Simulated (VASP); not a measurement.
System: TiTeS, a slab with vacuum.

```
CELL_PARAMETERS angstrom
3.55601 0.00000 0.00000
-1.77800 3.07959 0.00000
0.00000 0.00000 31.07882
ATOMIC_POSITIONS crystal
Ti 0.33333 0.66667 0.29652
S 0.66667 0.33333 0.33785
Te 0.66667 0.33333 0.23439
```

Base run:

- Program: VASP 6.6.1
- Functional: r2SCANh
- Potentials or basis: VASP PAW PBE potentials, release 64 (Ti_sv, S, Te)
- Cutoff: 440 eV
- k mesh: 6 × 6 × 1
- Occupations: gaussian, width 0.01 eV
- Spin: no spin polarisation

Its results: band gap on the k mesh 0.96 eV (least direct gap 1.50 eV); largest force 0.204 eV/Å.

Problem. The run is repeated on the same cell with these changes: functional from r2SCANh to r2SCAN0; share of exact exchange from 0.1 to 0.25. What comes out?

Solution. Band gap on the k mesh 1.75 eV (least direct gap 2.35 eV); largest force 0.507 eV/Å.

Caveats: the PAW data sets were made with another functional, which shifts forces and pressure a little; spin-orbit coupling is left out, which moves the levels of the heavy elements.

A k mesh can miss the band edges.

Wall times with 3 atoms in the input: r2SCAN0 single point, 32 min on one MPI rank of AMD EPYC 7R13 (Zen 3); r2SCANh single point, 77 min on one MPI rank of Intel Xeon 8259CL. Launch command: `mpirun -np 1 vasp_std > vasp.out`. Each time covers all that its run computed. The hosts were shared with other jobs.
